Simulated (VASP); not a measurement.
# B48N47 (a cell with a defect) in VASP: a series of runs

Aim: see how the results for B48N47 (a cell with a defect) move with the level of theory and the settings. Levels: HSE06, PBEsol. Tasks: single point, relaxation of the atoms.

Program: VASP 6.6.1. These are calculated values, not measurements. Logs are shortened: lines on timing, memory, paths and dates and some standing lists are left out, and cuts for length are marked.

## 1. The cell of the first run

The cell holds a defect, 95 atoms: a = 7.623 Å, b = 8.802 Å, c = 8.407 Å, α = 90.00°, β = 90.00°, γ = 90.00°.

## 2. Single point, HSE06

Input file POSCAR:

```
B48N47
1.0
    7.6229900000      0.0000000000      0.0000000000
    0.0000000000      8.8022710000      0.0000000000
    0.0000000000      0.0000000000      8.4065820000
B N
48 47
Direct
    0.0001230000      0.1665150000      0.0005580000
    0.0001430000      0.1666310000      0.5009080000
    0.3334690000      0.1664950000      0.0004000000
    0.3335320000      0.1656500000      0.5010890000
    0.1666150000      0.4165320000      0.0002210000
    0.1665550000      0.4164810000      0.5012230000
    0.0001220000      0.6669850000      0.0001830000
    0.9997070000      0.6677870000      0.5013090000
    0.6667310000      0.1665000000      0.0004040000
    0.6664740000      0.1658340000      0.5011210000
    0.5001060000      0.4165220000      0.9984220000
    0.5001150000      0.4080660000      0.5035000000
    0.3332710000      0.6667820000      0.9983240000
    0.3249720000      0.6709420000      0.5033070000
    0.1666700000      0.9167770000      0.0003510000
    0.1659570000      0.9170040000      0.5010610000
    0.8336080000      0.4165050000      0.0002270000
    0.8338130000      0.4163320000      0.5010730000
    0.6668840000      0.6667960000      0.9983910000
    0.6750420000      0.6707690000      0.5033510000
    0.5000890000      0.9168200000      0.0002000000
    0.5000680000      0.9167240000      0.5011400000
    0.8335360000      0.9167870000      0.0003660000
    0.8339890000      0.9172840000      0.5011870000
    0.1668150000      0.0833510000      0.2502350000
    0.1665480000      0.0834150000      0.7507940000
    0.0001260000      0.3329770000      0.2503320000
    0.0000410000      0.3328150000      0.7507860000
    0.5000540000      0.0836320000      0.2502420000
    0.5000130000      0.0837190000      0.7508500000
    0.3329390000      0.3334860000      0.2499930000
    0.3323900000      0.3330990000      0.7503960000
    0.1665910000      0.5828750000      0.2498600000
    0.1661470000      0.5825550000      0.7503310000
    0.0000090000      0.8333940000      0.2501010000
    0.0000000000      0.8334620000      0.7508730000
    0.8332800000      0.0834550000      0.2502470000
    0.8334910000      0.0834600000      0.7508220000
    0.6671620000      0.3334990000      0.2499740000
    0.6676860000      0.3330960000      0.7504120000
    0.5000310000      0.5833760000      0.2389230000
    0.4999910000      0.5832980000      0.7487240000
    0.3337630000      0.8336520000      0.2499590000
    0.3336440000      0.8342160000      0.7503800000
    0.8336070000      0.5826950000      0.2498090000
    0.8338630000      0.5824750000      0.7504070000
    0.6663580000      0.8336680000      0.2499600000
    0.6663730000      0.8342260000      0.7503930000
    0.0001330000      0.1665080000      0.1878240000
    0.0000780000      0.1665580000      0.6877610000
    0.3336140000      0.1671110000      0.1877870000
    0.3333780000      0.1668080000      0.6875990000
    0.1668150000      0.4167240000      0.1877340000
    0.1666070000      0.4165520000      0.6876520000
    0.0001540000      0.6665020000      0.1877270000
    0.0000040000      0.6665200000      0.6874020000
    0.6665860000      0.1671090000      0.1877770000
    0.6667420000      0.1668330000      0.6876280000
    0.5001280000      0.4177430000      0.1889890000
    0.5000820000      0.4170270000      0.6855090000
    0.3343410000      0.6661770000      0.1889320000
    0.3337210000      0.6664980000      0.6854200000
    0.1670780000      0.9163530000      0.1877530000
    0.1667870000      0.9165990000      0.6875600000
    0.8334530000      0.4166340000      0.1876790000
    0.8335790000      0.4165280000      0.6876670000
    0.6658770000      0.6661930000      0.1889530000
    0.6664180000      0.6664390000      0.6854350000
    0.5001000000      0.9167180000      0.1877050000
    0.5000630000      0.9169100000      0.6876570000
    0.8331150000      0.9163930000      0.1877880000
    0.8332890000      0.9166330000      0.6875980000
    0.1671720000      0.0831970000      0.4376920000
    0.1667950000      0.0833010000      0.9377360000
    0.0002450000      0.3335450000      0.4377470000
    0.0000520000      0.3333240000      0.9376730000
    0.5000350000      0.0831280000      0.4378210000
    0.5000260000      0.0833090000      0.9376710000
    0.3343040000      0.3354190000      0.4373430000
    0.3335420000      0.3335130000      0.9374120000
    0.1688930000      0.5832580000      0.4373430000
    0.1668750000      0.5833820000      0.9373200000
    0.9999770000      0.8333000000      0.4377900000
    0.0000240000      0.8333380000      0.9376600000
    0.8329480000      0.0836040000      0.4376820000
    0.8332740000      0.0833150000      0.9377460000
    0.6658280000      0.3354820000      0.4372980000
    0.6665420000      0.3335100000      0.9374230000
    0.5000380000      0.5833370000      0.9357610000
    0.3350510000      0.8315000000      0.4373410000
    0.3334560000      0.8331030000      0.9373810000
    0.8314330000      0.5825940000      0.4371820000
    0.8332070000      0.5833790000      0.9373960000
    0.6651240000      0.8315820000      0.4373380000
    0.6665960000      0.8330930000      0.9373960000
```

Input file INCAR.step1:

```
PREC = Accurate ; ENCUT = 520
EDIFF = 1E-5 ; ISMEAR = -1
SIGMA = 0.05 ; LREAL = Auto
LASPH = True ; NELM = 120
ALGO = Normal ; ISIF = 2
LWAVE = True ; LCHARG = False
GGA = PE ; NELECT = 378.0
ISYM = -1 ; NBANDS = 242
GGA_COMPAT = False
```

Input file INCAR.step2:

```
PREC = Accurate ; ENCUT = 520
EDIFF = 1E-6 ; ISMEAR = -1
SIGMA = 0.05 ; LREAL = Auto
LASPH = True ; NELM = 120
ALGO = Normal ; ISIF = 2
LWAVE = False ; LCHARG = False
GGA = PE ; LHFCALC = True
HFSCREEN = 0.2079 ; PRECFOCK = Fast
ISTART = 1 ; NELECT = 378.0
ISYM = -1 ; NBANDS = 242
GGA_COMPAT = False
```

Input file KPOINTS:

```
explicit points
1
Reciprocal
  0.25000000   0.25000000   0.25000000 1
```

Potentials or basis: VASP PAW PBE potentials, release 64 (B, N).

Launch:

```bash
cat potpaw_PBE.64/B/POTCAR potpaw_PBE.64/N/POTCAR > POTCAR
cp INCAR.step1 INCAR
mpirun -np 1 vasp_std > vasp.out
cp INCAR.step2 INCAR
mpirun -np 1 vasp_std > vasp.out
```

OUTCAR:

```text
PREC = Accurate
   ENCUT = 520
   EDIFF = 1E-6
   ISMEAR = -1
   LREAL = Auto
   LASPH = True
   NELM = 120
   ISIF = 2
   GGA = PE
   LHFCALC = True
   HFSCREEN = 0.2079
   PRECFOCK = Fast
   ISTART = 1
   NELECT = 378.0
   ISYM = -1

 ion  position               nearest neighbor table
   1  0.000  0.167  0.001-  74 1.56  86 1.56  76 1.56  49 1.57
   2  0.000  0.167  0.501-  75 1.56  85 1.56  73 1.56  50 1.57
   3  0.333  0.166  0.000-  78 1.56  74 1.56  80 1.56  51 1.58
   4  0.334  0.166  0.501-  73 1.56  77 1.56  52 1.57  79 1.59
   5  0.167  0.417  0.000-  76 1.56  80 1.56  82 1.56  53 1.58
   6  0.167  0.416  0.501-  75 1.56  79 1.56  81 1.56  54 1.57
   7  0.000  0.667  0.000-  84 1.56  82 1.56  93 1.56  55 1.58
   8  1.000  0.668  0.501-  83 1.55  56 1.56  92 1.58  81 1.58
   9  0.667  0.166  0.000-  86 1.56  78 1.56  88 1.56  57 1.58
  10  0.666  0.166  0.501-  85 1.56  77 1.56  58 1.57  87 1.59
  11  0.500  0.417  0.998-  88 1.55  80 1.55  89 1.56  59 1.60
  12  0.500  0.408  0.504-  87 1.52  79 1.52  60 1.53
  13  0.333  0.667  0.998-  91 1.55  82 1.55  89 1.56  61 1.60
  14  0.325  0.671  0.503-  90 1.52  81 1.52  62 1.53
  15  0.167  0.917  0.000-  74 1.56  84 1.56  91 1.56  63 1.58
  16  0.166  0.917  0.501-  73 1.56  83 1.56  64 1.57  90 1.59
  17  0.834  0.417  0.000-  76 1.56  88 1.56  93 1.56  65 1.58
[... 76 lines left out ...]
  94  0.665  0.832  0.437-  20 1.52  22 1.56  47 1.58  24 1.59
  95  0.667  0.833  0.937-  19 1.55  21 1.56  23 1.56  48 1.57

IMPORTANT INFORMATION: All symmetrisations will be switched off!
NOSYMM: (Re-)initialisation of all symmetry stuff for point group C_1.

----------------------------------------------------------------------------------------

                                     Primitive cell

  volume of cell :     564.0785

  direct lattice vectors                    reciprocal lattice vectors
     7.622990000  0.000000000  0.000000000     0.131182121  0.000000000  0.000000000
     0.000000000  8.802271000  0.000000000     0.000000000  0.113607045  0.000000000
     0.000000000  0.000000000  8.406582000     0.000000000  0.000000000  0.118954410

  length of vectors
     7.622990000  8.802271000  8.406582000     0.131182121  0.113607045  0.118954410

  position of ions in fractional coordinates (direct lattice)
     0.000123000  0.166515000  0.000558000
     0.000143000  0.166631000  0.500908000
     0.333469000  0.166495000  0.000400000
[... 231 lines left out ...]
   NELECT =     378.0000    total number of electrons
   NUPDOWN=      -1.0000    fix difference up-down
   EMIN   =  10.00;   EMAX   =-10.00  energy-range for DOS
   EFERMI =   0.00;   METHOD = LEGACY
   ISMEAR =    -1;   SIGMA  =   0.05  broadening in eV -4-tet -1-fermi 0-gaus
   EFERMI_NEDOS =   21; number of points for ismear=-14 and -15
   IALGO  =     38    algorithm
   IMIX   =      1    mixing-type and parameters
     AMIX     =   0.40;   BMIX     =  1.00
     AMIX_MAG =   1.60;   BMIX_MAG =  1.00
  volume/ion in A,a.u.               =       5.94        40.07
  Fermi-wavevector in a.u.,A,eV,Ry     =   1.432602  2.707225 27.923900  2.052349
  Thomas-Fermi vector in A             =   2.552212
   LORBIT       =      0    0 simple, 1 ext, 2 COOP (PROOUT), +10 PAW based schemes
   GGA     = PE    functional components
   LHFCALC =     T    Hartree Fock is set to
   PRECFOCK=fast      Normal, Fast or Accurate (Low or Medium for compatibility)
   ENCUT4O =  -1.0   cutoff for four orbital integrals eV
   NKREDX  =     1    reduce k-point grid by
   NKREDY  =     1    reduce k-point grid by
   NKREDZ  =     1    reduce k-point grid by
   AEXX    =    0.2500 exact exchange contribution
   HFSCREEN=    0.2079 screening length (either q_TF or 0.3 A-1)
   HFSCREENC=   0.2079 screening length for correlation (either q_TF or 0.3 A-1)
   ENCUTFOCK=  -1.0 apply spherical cutoff to Coloumb kernel
   IVDW    =     0    specifies the selected vdW correction
   LEPSILON=     F    determine dielectric tensor
   LRPA    =     F    only Hartree local field effects (RPA)
 non-spin polarized calculation
  energy-cutoff  :      520.00
  volume of cell :      564.08
 maximum number of plane-waves:     15183
 NGX is ok and might be reduce to    56

 number of electron     377.9999972 magnetization

 Free energy of the ion-electron system (eV)
  ---------------------------------------------------
  ext. energy  EPLUGINS =         0.00000000
  ---------------------------------------------------
  free energy    TOTEN  =      -967.92144746 eV

  energy without entropy =     -967.92144746  energy(sigma->0) =     -967.92144746

 E-fermi :   7.9915     XC(G=0): -10.4439

 val. band max:        6.6942722505   @ k =   0.2500   0.2500   0.2500
 cond. band min:      11.9615543913   @ k =   0.2500   0.2500   0.2500
 fundamental gap:      5.2672821408
 Fermi energy:         7.9914802100

 k-point     1 :       0.2500    0.2500    0.2500
  band No.  band energies     occupation
      1     -15.3285      2.00000
      2     -14.6329      2.00000
      3     -14.5464      2.00000
      4     -14.3669      2.00000
      5     -13.8560      2.00000
      6     -13.7098      2.00000
[... 193 lines left out ...]
    200      15.5198      0.00000
    201      15.5740      0.00000
 [bands above 201 left out]

------------------------ aborting loop because EDIFF is reached ----------------------------------------

  FORCE on cell =-STRESS in cart. coord.  units (eV):
  Direction    XX          YY          ZZ          XY          YZ          ZX
  --------------------------------------------------------------------------------------
  -------------------------------------------------------------------------------------
  Total      -24.8348923    -23.6628795    -26.1546967      0.7763883     -0.1306147     -0.0156233
  in kB      -70.5396540    -67.2107335    -74.2883532      2.2052104     -0.3709908     -0.0443757
  external PRESSURE =     -70.6795802 kB  Pullay stress =       0.0000000 kB

 VOLUME and BASIS-vectors are now :
 -----------------------------------------------------------------------------
  energy-cutoff  :      520.00
  volume of cell :      564.08
      direct lattice vectors                 reciprocal lattice vectors
     7.622990000  0.000000000  0.000000000     0.131182121  0.000000000  0.000000000
     0.000000000  8.802271000  0.000000000     0.000000000  0.113607045  0.000000000
     0.000000000  0.000000000  8.406582000     0.000000000  0.000000000  0.118954410

 POSITION                                       TOTAL-FORCE (eV/Angst)
 -----------------------------------------------------------------------------------
      0.00094      1.46571      0.00469        -0.001324      0.001186     -0.019407
      0.00109      1.46673      4.21092        -0.000210      0.000512     -0.024477
      2.54203      1.46553      0.00336        -0.000869      0.002028     -0.020345
      2.54251      1.45810      4.21245        -0.004314     -0.004416     -0.024560
      1.27010      3.66643      0.00186        -0.000778     -0.002730     -0.020111
      1.26965      3.66598      4.21357         0.012594      0.006901     -0.024483
[... 87 lines left out ...]
      5.07023      7.31981      3.67652         0.017383      0.002528      0.031666
      5.08145      7.33311      7.88030         0.003158     -0.004333      0.014231
 -----------------------------------------------------------------------------------
    total drift:                               -0.003876     -0.003040      0.048114

  FREE ENERGIE OF THE ION-ELECTRON SYSTEM (eV)
  ---------------------------------------------------
  free  energy   TOTEN  =      -967.9214474639 eV

  energy  without entropy=     -967.9214474639  energy(sigma->0) =     -967.92144746
```

It took 46 min on 1 thread of AMD EPYC 7R43 (Zen 3), shared host; peak memory 0.81 GiB.

Results:

* Free energy: -967.9214 eV
* Largest force: 0.152 eV/Å

Forces in eV/Å, atoms in the order of the input:
```
B   -0.001  0.001 -0.019
B    0.000  0.001 -0.024
B   -0.001  0.002 -0.020
B   -0.004 -0.004 -0.025
B   -0.001 -0.003 -0.020
B    0.013  0.007 -0.024
B   -0.002  0.000 -0.022
B    0.006  0.004 -0.024
B   -0.001  0.002 -0.021
B    0.008 -0.005 -0.027
B    0.000 -0.007 -0.026
B    0.001 -0.080  0.023
B   -0.003  0.005 -0.024
B   -0.070  0.035  0.021
B    0.000 -0.002 -0.021
B    0.000  0.009 -0.023
B    0.000 -0.003 -0.020
B   -0.014  0.006 -0.020
B    0.004  0.005 -0.025
B    0.071  0.036  0.017
B   -0.001 -0.001 -0.019
B    0.002 -0.018 -0.022
B   -0.002 -0.002 -0.021
B    0.004  0.004 -0.029
B   -0.001  0.004 -0.014
B   -0.002  0.002 -0.022
B    0.001 -0.002 -0.020
B    0.000 -0.001 -0.018
B    0.000  0.005 -0.018
B    0.000  0.002 -0.020
B   -0.005  0.009 -0.014
B    0.000 -0.009 -0.018
B    0.005 -0.010 -0.012
B   -0.007  0.005 -0.019
B    0.001  0.001 -0.015
B    0.000  0.001 -0.019
B    0.003  0.003 -0.014
B    0.002  0.001 -0.022
B    0.008  0.008 -0.013
B    0.001 -0.008 -0.019
B    0.005  0.000 -0.152
B    0.002  0.002 -0.062
B    0.011  0.002 -0.014
B   -0.008  0.005 -0.018
B   -0.005 -0.009 -0.014
B    0.006  0.007 -0.019
B   -0.010  0.003 -0.011
B    0.009  0.004 -0.017
N    0.000  0.003  0.017
N    0.000  0.003  0.021
N    0.002  0.001  0.021
N    0.000  0.002  0.022
N    0.005  0.004  0.016
N    0.003  0.003  0.014
N   -0.003  0.000  0.023
N   -0.002 -0.002  0.021
N   -0.004  0.002  0.021
N   -0.002  0.003  0.021
N   -0.002  0.019  0.017
N   -0.002  0.007  0.027
N    0.017 -0.009  0.017
N    0.008 -0.005  0.031
N    0.000 -0.003  0.021
N    0.002 -0.001  0.022
N   -0.005  0.005  0.016
N   -0.002  0.001  0.012
N   -0.016 -0.011  0.019
N   -0.007 -0.004  0.032
N    0.000 -0.006  0.016
N    0.000 -0.005  0.013
N   -0.001 -0.003  0.020
N   -0.002  0.002  0.021
N   -0.004 -0.001  0.025
N    0.001 -0.002  0.019
N   -0.001  0.008  0.021
N    0.001  0.000  0.020
N   -0.001 -0.007  0.021
N    0.001 -0.002  0.019
N    0.009 -0.013  0.030
N    0.006  0.000  0.014
N   -0.011  0.006  0.030
N    0.002  0.003  0.014
N   -0.004 -0.004  0.025
N    0.001 -0.002  0.020
N    0.000 -0.010  0.027
N    0.000 -0.002  0.020
N   -0.006 -0.015  0.032
N   -0.004  0.000  0.014
N    0.000 -0.001  0.029
N   -0.018  0.001  0.030
N   -0.001 -0.006  0.014
N   -0.003  0.025  0.033
N   -0.002  0.002  0.015
N    0.017  0.003  0.032
N    0.003 -0.004  0.014
```

Caveat: the cell carries a net charge on a neutralising background, which shifts energy and pressure; the cell is charged against a uniform background, so pressure and absolute levels hang on convention; the PAW data sets were made with another functional, which shifts forces and pressure a little.

[end of part 1 of 2]
